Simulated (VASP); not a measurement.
C: single point with PBEsol+D3(BJ)

The system is C, a sheet with vacuum.

```
CELL_PARAMETERS angstrom
2.45837 0.00000 0.00000
-1.22919 2.12901 0.00000
0.00000 0.00000 23.80000
ATOMIC_POSITIONS crystal
C 0.33333 0.66667 0.29412
C 0.66667 0.33333 0.29412
```

| Quantity | Value |
| --- | --- |
| Program | VASP 6.6.1 |
| Task | single point |
| Functional | PBEsol |
| Dispersion | D3(BJ) |
| Potentials or basis | VASP PAW PBE potentials, release 64 (C) |
| Cutoff | 520 eV |
| k mesh | 18 × 18 × 1 |
| Occupations | gaussian, width 0.03 eV |
| Spin | no spin polarisation |
| Dipole correction | yes |
| Further INCAR settings | ALGO = Normal; EDIFF = 1e-06; NBANDS = 11; NELMDL = -8 |

```
Band gap on the k mesh     : zero (filled and empty bands touch)
Dispersion energy per atom : -0.049 eV
```

Levels at points of the mesh, in eV from the Fermi level:
| k point | band 1 | band 2 | band 3 | band 4 | band 5 | band 6 | band 7 | band 8 | band 9 |
| --- | --- | --- | --- | --- | --- | --- | --- | --- | --- |
| (0.00, 0.00, 0.00) | -19.56 | -7.71 | -3.00 | -3.00 | 3.38 | 4.15 | 4.38 | 4.98 | 5.32 |
| (0.50, 0.00, 0.00) | -14.24 | -13.30 | -6.43 | -2.38 | 1.66 | 7.43 | 11.26 | 11.40 | 12.11 |

It took 64 s on 1 thread of Intel Xeon 8481C (shared host), peak memory 0.24 GiB.
